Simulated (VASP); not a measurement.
Input of a VASP 6.6.1 run:

File INCAR:

```
PREC = Accurate ; ENCUT = 600
EDIFF = 1E-6 ; ISMEAR = 0
SIGMA = 0.02 ; LREAL = False
LASPH = True ; NELM = 120
ALGO = Normal ; ISIF = 2
LWAVE = False ; LCHARG = False
GGA = PE ; NBANDS = 15
GGA_COMPAT = False
```

The input KPOINTS:

```
regular mesh
0
Gamma
  10 10 10
```

File POSCAR:

```
YN
1.0
    0.0000000000      2.6393985053      2.6393985053
    2.6393985053      0.0000000000      2.6393985053
    2.6393985053      2.6393985053      0.0000000000
Y N
1 1
Direct
    0.0000000000      0.0000000000      0.0000000000
    0.2500000000      0.2500000000      0.2500000000
```

Potentials or basis: VASP PAW PBE potentials, release 64 (Y_sv, N).

The run is started by

```sh
$ cat potpaw_PBE.64/Y_sv/POTCAR potpaw_PBE.64/N/POTCAR > POTCAR
$ mpirun -np 1 vasp_std > vasp.out
```

Estimate the pressure.

-0.2 GPa.

Estimate the band gap on the k mesh.

2.05 eV, indirect (least direct gap 2.22 eV).

A k mesh can miss the band edges. As with any semilocal functional, this PBE gap is likely too small.

Timing: the PBE single point behind this (2 atoms in its input) took 21 s on one MPI rank of AMD EPYC 9R14 (Zen 4). The host was shared with other jobs, which can slow a run.
